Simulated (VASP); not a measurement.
Input of a VASP 6.6.1 run:

File INCAR:

```
PREC = Accurate ; ENCUT = 620
EDIFF = 1E-6 ; ISMEAR = 0
SIGMA = 0.05 ; LREAL = False
LASPH = True ; NELM = 200
ALGO = Normal ; ISIF = 2
LWAVE = False ; LCHARG = True
ISPIN = 2 ; MAGMOM = 0 0 0 0 0 0 1
LORBIT = 11 ; LDIPOL = True
IDIPOL = 3 ; DIPOL = 0.5 0.5 0.307
GGA = PE ; LELF = True
LVHAR = True ; LVACPOTAV = True
NBANDS = 40 ; GGA_COMPAT = False
NELMDL = -8
```

File KPOINTS:

```
Automatic mesh
0
Gamma
  9 9 1
```

Contents of POSCAR:

```
Mg3O3F
1.0
    3.0085896314      0.0000000000      0.0000000000
    0.0000000000      3.0085896314      0.0000000000
    0.0000000000      0.0000000000     21.2799623077
Mg O F
3 3 1
Direct
    0.5000000000      0.5000000000      0.1879702578
    0.0000000000      0.0000000000      0.2881792351
    0.5000000000      0.5000000000      0.3867964645
    0.0000000000      0.0000000000      0.1879702578
    0.5000000000      0.5000000000      0.2877217412
    0.0000000000      0.0000000000      0.3890966623
    0.0000000000      0.0000000000      0.4215215318
```

Potentials or basis: VASP PAW PBE potentials, release 64 (Mg_sv, O, F).

Run with:

```sh
$ cat potpaw_PBE.64/Mg_sv/POTCAR potpaw_PBE.64/O/POTCAR potpaw_PBE.64/F/POTCAR > POTCAR
$ mpirun -np 1 vasp_std > vasp.out
```

Predict the largest force.

434.413 eV/Å.

Predict the net moment.

0.72 μB per cell.

What does it give for the site moments?

Mg +0.00, +0.08 (each value once); O +0.00, +0.01, +0.04; F +0.02 μB.

Forces on the atoms (eV/Å):
```
Mg     0.000    0.000    0.226
Mg     0.000    0.000   -0.168
Mg     0.000    0.000   -3.522
O      0.000    0.000   -0.299
O      0.000    0.000   -0.360
O      0.000    0.000 -430.291
F      0.000    0.000  434.413
```

Caveat: the standard files for N, O and F lose accuracy on very short bonds; atoms lie so close that the PAW spheres overlap strongly, which falsifies energies and pressures; a moment this small can come from the mesh or the smearing.

Run time: the PBE single point behind this (7 atoms in its input) took 4.9 min of wall time on one MPI rank of AMD EPYC 9R45 (Zen 5). The host was shared, so the time is rough.
